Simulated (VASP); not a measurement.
# RaSe (Fm-3m) in VASP: a series of runs

Runs on RaSe. Level: PBEsol. Tasks: single point.

All numbers are computed with VASP 6.6.1; they aren't measurements. Logs are shortened: lines on timing, memory, paths and dates and some standing lists are left out, and cuts for length are marked.

## Step 1: The cell of the first run

The structure is cubic, space group Fm-3m (No. 225). Conventional cell: a = 7.405 Å, b = 7.405 Å, c = 7.405 Å, α = 90.00°, β = 90.00°, γ = 90.00°. Ra (site symmetry m-3m) has 6 Se at 3.70 Å within 4.9 Å. Within 4.9 Å of Se (site symmetry m-3m) lie 6 Ra at 3.70 Å.

## Step 2: Single point, PBEsol

INCAR reads:

```
  ALGO = Normal
  EDIFF = 1E-6
  ENCUT = 520
  GGA = PS
  ISIF = 2
  ISMEAR = 0
  LASPH = T
  LCHARG = F
  LREAL = F
  LWAVE = F
  NBANDS = 15
  NELM = 60
  PREC = Accurate
  SIGMA = 0.05
```

KPOINTS reads:

```
k-points
0
Gamma
  4 4 4
```

POSCAR reads:

```
RaSe
1.0
    0.0000000000      3.7024649754      3.7024649754
    3.7024649754      0.0000000000      3.7024649754
    3.7024649754      3.7024649754      0.0000000000
Ra Se
1 1
Direct
    0.5000000000      0.5000000000      0.5000000000
    0.0000000000      0.0000000000      0.0000000000
```

Potentials or basis: VASP PAW PBE potentials, release 64 (Ra_sv, Se).

Started as:

```
cat potpaw_PBE.64/Ra_sv/POTCAR potpaw_PBE.64/Se/POTCAR > POTCAR
mpirun -np 1 vasp_std > vasp.out
```

OUTCAR:

```text
EDIFF = 1E-6
   ENCUT = 520
   GGA = PS
   ISIF = 2
   ISMEAR = 0
   LASPH = T
   LREAL = F
   NELM = 60
   PREC = Accurate

 ion  position               nearest neighbor table
   1  0.500  0.500  0.500-
   2  0.000  0.000  0.000-

  LATTYP: Found a face centered cubic cell.
 ALAT       =     7.4049299508

  Lattice vectors:

 A1 = (   0.0000000000,   3.7024649754,   3.7024649754)
 A2 = (   3.7024649754,   0.0000000000,   3.7024649754)
 A3 = (   3.7024649754,   3.7024649754,   0.0000000000)

Analysis of symmetry for initial positions (statically):
=====================================================================
 Subroutine PRICEL returns:
 Original cell was already a primitive cell.

 Routine SETGRP: Setting up the symmetry group for a
 face centered cubic supercell.

 Subroutine GETGRP returns: Found 48 space group operations
 (whereof 48 operations were pure point group operations)
 out of a pool of 48 trial point group operations.

The static configuration has the point symmetry O_h .

Analysis of symmetry for dynamics (positions and initial velocities):
=====================================================================
 Subroutine PRICEL returns:
 Original cell was already a primitive cell.

 Routine SETGRP: Setting up the symmetry group for a
 face centered cubic supercell.

 Subroutine GETGRP returns: Found 48 space group operations
 (whereof 48 operations were pure point group operations)
 out of a pool of 48 trial point group operations.

The dynamic configuration has the point symmetry O_h .

 Subroutine INISYM returns: Found 48 space group operations
 (whereof 48 operations are pure point group operations),
 and found     1 'primitive' translations

----------------------------------------------------------------------------------------

                                     Primitive cell

  volume of cell :     101.5086

  direct lattice vectors                    reciprocal lattice vectors
     0.000000000  3.702464975  3.702464975    -0.135045167  0.135045167  0.135045167
     3.702464975  0.000000000  3.702464975     0.135045167 -0.135045167  0.135045167
     3.702464975  3.702464975  0.000000000     0.135045167  0.135045167 -0.135045167

  length of vectors
     5.236076182  5.236076182  5.236076182     0.233905090  0.233905090  0.233905090

  position of ions in fractional coordinates (direct lattice)
     0.500000000  0.500000000  0.500000000
     0.000000000  0.000000000  0.000000000

  ion indices of the primitive-cell ions
   primitive index   ion index
                 1           1
                 2           2

----------------------------------------------------------------------------------------

 KPOINTS: k-points

Automatic generation of k-mesh.
 Grid dimensions read from file:
 generate k-points for:    4    4    4

 Generating k-lattice:

  Cartesian coordinates                     Fractional coordinates (reciprocal lattice)
    -0.033761292  0.033761292  0.033761292     0.250000000  0.000000000  0.000000000
     0.033761292 -0.033761292  0.033761292     0.000000000  0.250000000  0.000000000
     0.033761292  0.033761292 -0.033761292     0.000000000  0.000000000  0.250000000

  Length of vectors
     0.058476273  0.058476273  0.058476273

  Shift w.r.t. Gamma in fractional coordinates (k-lattice)
     0.000000000  0.000000000  0.000000000

 Subroutine IBZKPT returns following result:
 ===========================================

 Found      8 irreducible k-points:

 Following reciprocal coordinates:
            Coordinates               Weight
  0.000000  0.000000  0.000000      1.000000
  0.250000  0.000000  0.000000      8.000000
  0.500000  0.000000  0.000000      4.000000
  0.250000  0.250000  0.000000      6.000000
  0.500000  0.250000  0.000000     24.000000
 -0.250000  0.250000  0.000000     12.000000
  0.500000  0.500000  0.000000      3.000000
 -0.250000  0.500000  0.250000      6.000000
   k-points           NKPTS =      8   k-points in BZ     NKDIM =      8   number of bands    NBANDS=     15
   number of dos      NEDOS =    301   number of ions     NIONS =      2
   total plane-waves  NPLWV =  64000
   dimension x,y,z NGX =    40 NGY =   40 NGZ =   40
   dimension x,y,z NGXF=    80 NGYF=   80 NGZF=   80
   ions per type =               1   1
   NGX,Y,Z   is equivalent  to a cutoff of  12.70, 12.70, 12.70 a.u.
   NGXF,Y,Z  is equivalent  to a cutoff of  25.40, 25.40, 25.40 a.u.
 SYSTEM =  unknown system
   PREC   = accura    normal or accurate (medium, high low for compatibility)
   ISTART =      0    job   : 0-new  1-cont  2-samecut
   ICHARG =      2    charge: 1-file 2-atom 10-const
   ISPIN  =      1    spin polarized calculation?
   LNONCOLLINEAR =      F non collinear calculations
   LSORBIT =      F    spin-orbit coupling
   LASPH  =      T    aspherical Exc in radial PAW
   ENCUT  =  520.0 eV  38.22 Ry    6.18 a.u.   9.74  9.74  9.74*2*pi/ulx,y,z
   NELM   =     60;   NELMIN=  2; NELMDL= -5     # of ELM steps
   EDIFF  = 0.1E-05   stopping-criterion for ELM
   LREAL  =      F    real-space projection
   EDIFFG = 0.1E-04   stopping-criterion for IOM
   NSW    =      0    number of steps for IOM
   IBRION =     -1    ionic relax: 0-MD 1-quasi-New 2-CG
   NFREE  =      0    steps in history (QN), initial steepest desc. (CG)
   ISIF   =      2    stress and relaxation
   ISYM   =      2    0-nonsym 1-usesym 2-fastsym
   POTIM  = 0.5000    time-step for ionic-motion
   TEBEG  =    0.0;   TEEND  =   0.0 temperature during run
   PSTRESS=    0.0 pullay stress
   NELECT =      16.0000    total number of electrons
   NUPDOWN=      -1.0000    fix difference up-down
   EMIN   =  10.00;   EMAX   =-10.00  energy-range for DOS
   EFERMI =   0.00;   METHOD = LEGACY
   ISMEAR =     0;   SIGMA  =   0.05  broadening in eV -4-tet -1-fermi 0-gaus
   EFERMI_NEDOS =   21; number of points for ismear=-14 and -15
   IALGO  =     38    algorithm
   IMIX   =      4    mixing-type and parameters
     AMIX     =   0.40;   BMIX     =  1.00
     AMIX_MAG =   1.60;   BMIX_MAG =  1.00
  volume/ion in A,a.u.               =      50.75       342.51
  Fermi-wavevector in a.u.,A,eV,Ry     =   0.884329  1.671139 10.640270  0.782038
  Thomas-Fermi vector in A             =   2.005214
   LORBIT       =      0    0 simple, 1 ext, 2 COOP (PROOUT), +10 PAW based schemes
   GGA     = PS    functional components
   LHFCALC =     F    Hartree Fock is set to
   AEXX    =    0.0000 exact exchange contribution
   IVDW    =     0    specifies the selected vdW correction
   LEPSILON=     F    determine dielectric tensor
   LRPA    =     F    only Hartree local field effects (RPA)
 non-spin polarized calculation
 Gauss-broadening in eV      SIGMA  =   0.05
  energy-cutoff  :      520.00
  volume of cell :      101.51
 maximum number of plane-waves:      2764
 NGX is ok and might be reduce to    40
   NGX = 19   NGY = 19   NGZ = 19

 number of electron      15.9999998 magnetization

 Free energy of the ion-electron system (eV)
  ---------------------------------------------------
  ext. energy  EPLUGINS =         0.00000000
  ---------------------------------------------------
  free energy    TOTEN  =        -8.70215308 eV

  energy without entropy =       -8.70215308  energy(sigma->0) =       -8.70215308

 E-fermi :   0.8198     XC(G=0):  -7.6355

 val. band max:        0.5663620734   @ k =   0.0000   0.0000   0.0000
 cond. band min:       2.0658789998   @ k =   0.0000   0.0000   0.0000
 fundamental gap:      1.4995169264
 Fermi energy:         0.8198439264

 k-point     1 :       0.0000    0.0000    0.0000
  band No.  band energies     occupation
      1     -28.5902      2.00000
      2     -10.1614      2.00000
      3     -10.1614      2.00000
      4     -10.1614      2.00000
      5      -9.8344      2.00000
      6       0.5664      2.00000
      7       0.5664      2.00000
      8       0.5664      2.00000
      9       2.0659      0.00000
     10       4.2541      0.00000
     11       4.2541      0.00000
     12       4.2541      0.00000
     13       5.0121      0.00000
     14       5.0121      0.00000
     15       6.9867      0.00000

 k-point     2 :       0.2500    0.0000    0.0000
  band No.  band energies     occupation
      1     -28.5882      2.00000
      2     -10.5340      2.00000
      3     -10.1693      2.00000
      4     -10.1693      2.00000
      5      -9.4407      2.00000
      6      -0.3949      2.00000
      7       0.2376      2.00000
      8       0.2376      2.00000
      9       3.5999      0.00000
     10       4.4064      0.00000
     11       4.8620      0.00000
     12       4.8620      0.00000
     13       6.0171      0.00000
     14       6.0171      0.00000
     15       8.2436      0.00000

 k-point     3 :       0.5000    0.0000    0.0000
  band No.  band energies     occupation
      1     -28.5862      2.00000
      2     -10.7329      2.00000
      3     -10.1772      2.00000
      4     -10.1772      2.00000
      5      -9.2202      2.00000
      6      -0.9285      2.00000
      7      -0.0273      2.00000
      8      -0.0273      2.00000
      9       4.8126      0.00000
     10       5.2070      0.00000
     11       5.9838      0.00000
     12       5.9838      0.00000
     13       7.3688      0.00000
     14       7.3688      0.00000
     15       7.4831      0.00000

 k-point     4 :       0.2500    0.2500    0.0000
  band No.  band energies     occupation
      1     -28.5875      2.00000
      2     -10.4587      2.00000
      3     -10.1956      2.00000
      4     -10.1956      2.00000
      5      -9.5239      2.00000
      6      -0.3891      2.00000
      7       0.4365      2.00000
      8       0.4365      2.00000
      9       3.3765      0.00000
     10       3.4167      0.00000
     11       5.3854      0.00000
     12       5.5359      0.00000
     13       5.5359      0.00000
     14       7.0685      0.00000
     15       8.6318      0.00000

 k-point     5 :       0.5000    0.2500    0.0000
  band No.  band energies     occupation
      1     -28.5855      2.00000
      2     -10.5581      2.00000
      3     -10.2373      2.00000
      4     -10.2037      2.00000
      5      -9.4333      2.00000
      6      -0.4200      2.00000
      7       0.0565      2.00000
      8       0.1772      2.00000
      9       3.7727      0.00000
     10       4.9840      0.00000
     11       5.9938      0.00000
     12       6.3130      0.00000
     13       6.3660      0.00000
     14       6.6258      0.00000
     15       7.4676      0.00000

 k-point     6 :      -0.2500    0.2500    0.0000
  band No.  band energies     occupation
      1     -28.5862      2.00000
      2     -10.6063      2.00000
      3     -10.2385      2.00000
      4     -10.1775      2.00000
      5      -9.3485      2.00000
      6      -0.6332      2.00000
      7       0.0110      2.00000
      8       0.2179      2.00000
      9       4.4542      0.00000
     10       4.4931      0.00000
     11       5.2838      0.00000
     12       5.6049      0.00000
     13       6.6675      0.00000
     14       7.5963      0.00000
     15       7.7116      0.00000

 k-point     7 :       0.5000    0.5000    0.0000
  band No.  band energies     occupation
      1     -28.5849      2.00000
      2     -10.3319      2.00000
      3     -10.2298      2.00000
      4     -10.2298      2.00000
      5      -9.7618      2.00000
      6       0.0173      2.00000
      7       0.3998      2.00000
      8       0.3998      2.00000
      9       2.9060      0.00000
     10       4.3132      0.00000
     11       5.9061      0.00000
     12       6.1328      0.00000
     13       6.8513      0.00000
     14       6.9748      0.00000
     15       6.9748      0.00000

 k-point     8 :      -0.2500    0.5000    0.2500
  band No.  band energies     occupation
      1     -28.5849      2.00000
      2     -10.4316      2.00000
      3     -10.2812      2.00000
      4     -10.2812      2.00000
      5      -9.4987      2.00000
      6      -0.2101      2.00000
      7       0.1270      2.00000
      8       0.1270      2.00000
      9       4.3766      0.00000
     10       4.3766      0.00000
     11       5.3762      0.00000
     12       5.4932      0.00000
     13       6.9896      0.00000
     14       7.7237      0.00000
     15       8.3133      0.00000

------------------------ aborting loop because EDIFF is reached ----------------------------------------

  FORCE on cell =-STRESS in cart. coord.  units (eV):
  Direction    XX          YY          ZZ          XY          YZ          ZX
  --------------------------------------------------------------------------------------
  -------------------------------------------------------------------------------------
  Total       -3.4958034     -3.4958034     -3.4958034      0.0000000      0.0000000      0.0000000
  in kB      -55.1765709    -55.1765709    -55.1765709      0.0000000      0.0000000      0.0000000
  external PRESSURE =     -55.1765709 kB  Pullay stress =       0.0000000 kB

 VOLUME and BASIS-vectors are now :
 -----------------------------------------------------------------------------
  energy-cutoff  :      520.00
  volume of cell :      101.51
      direct lattice vectors                 reciprocal lattice vectors
     0.000000000  3.702464975  3.702464975    -0.135045167  0.135045167  0.135045167
     3.702464975  0.000000000  3.702464975     0.135045167 -0.135045167  0.135045167
     3.702464975  3.702464975  0.000000000     0.135045167  0.135045167 -0.135045167

 POSITION                                       TOTAL-FORCE (eV/Angst)
 -----------------------------------------------------------------------------------
      3.70246      3.70246      3.70246        -0.000000     -0.000000     -0.000000
      0.00000      0.00000      0.00000         0.000000      0.000000      0.000000
 -----------------------------------------------------------------------------------
    total drift:                                0.000000     -0.000000      0.000000

  FREE ENERGIE OF THE ION-ELECTRON SYSTEM (eV)
  ---------------------------------------------------
  free  energy   TOTEN  =        -8.7021530792 eV

  energy  without entropy=       -8.7021530792  energy(sigma->0) =       -8.70215308
```

Run time: 18 s. Hardware: 1 thread of Intel Xeon Platinum 8375C at 2.90GHz (Ice Lake), shared host; peak memory 0.24 GiB.

Results:

```yaml
Free_energy: -8.7022 eV
Pressure: -5.5 GPa
Band_gap_on_the_k_mesh: 1.50 eV
```

Levels at points of the mesh, in eV from the valence-band top:
```tsv
k point	band 6	band 7	band 8	band 9	band 10	band 11
(0.00, 0.00, 0.00)	0.00	0.00	0.00	1.50	3.69	3.69
(0.50, 0.00, 0.00)	-1.49	-0.59	-0.59	4.25	4.64	5.42
(0.50, 0.50, 0.00)	-0.55	-0.17	-0.17	2.34	3.75	5.34
```

Caveat: the cell stands under tension; the PAW data sets were made with another functional, which shifts forces and pressure a little; spin-orbit coupling is left out, which moves the levels of the heavy elements.

## Step 3: Single point, PBEsol

This run uses another cell than the first one, of 38.41 Å³/atom.

INCAR reads:

```
  PREC = Accurate
  ENCUT = 520
  EDIFF = 1E-6
  ISMEAR = 0
  SIGMA = 0.05
  LREAL = False
  LASPH = True
  NELM = 60
  ALGO = Fast
  ISIF = 2
  LWAVE = False
  LCHARG = False
  GGA = PS
  NBANDS = 15
```

KPOINTS reads:

```
Automatic mesh
0
Gamma
  6 6 6
```

POSCAR reads:

```
RaSe
1.0
    0.0000000000      3.3738798065      3.3738798065
    3.3738798065      0.0000000000      3.3738798065
    3.3738798065      3.3738798065      0.0000000000
Ra Se
1 1
Direct
    0.5000000000      0.5000000000      0.5000000000
    0.0000000000      0.0000000000      0.0000000000
```

Potentials or basis: VASP PAW PBE potentials, release 64 (Ra_sv, Se).

Started as:

```
cat potpaw_PBE.64/Ra_sv/POTCAR potpaw_PBE.64/Se/POTCAR > POTCAR
mpirun -np 1 vasp_std > vasp.out
```

Run time: 39 s. Hardware: 1 thread of Intel Xeon Platinum 8375C at 2.90GHz (Ice Lake), shared host; peak memory 0.22 GiB.

Results (log left out):

* Free energy: -9.2543 eV
* Pressure: 0.0 GPa
* Band gap on the k mesh: 2.06 eV (least direct gap 2.11 eV)

Levels at points of the mesh, in eV from the valence-band top:
| k point | band 4 | band 5 | band 6 | band 7 | band 8 | band 9 | band 10 | band 11 | band 12 | band 13 |
| --- | --- | --- | --- | --- | --- | --- | --- | --- | --- | --- |
| (0.00, 0.00, 0.00) | -9.81 | -9.81 | 0.00 | 0.00 | 0.00 | 2.40 | 3.85 | 3.85 | 3.85 | 4.93 |
| (0.50, 0.00, 0.00) | -9.84 | -8.85 | -2.04 | -0.96 | -0.96 | 4.95 | 5.55 | 6.44 | 6.44 | 7.36 |
| (0.50, 0.50, 0.00) | -10.02 | -10.02 | -0.31 | -0.05 | -0.05 | 2.06 | 5.05 | 6.19 | 7.08 | 7.35 |

Caveat: the PAW data sets were made with another functional, which shifts forces and pressure a little; spin-orbit coupling is left out, which moves the levels of the heavy elements. A k mesh can miss the band edges.
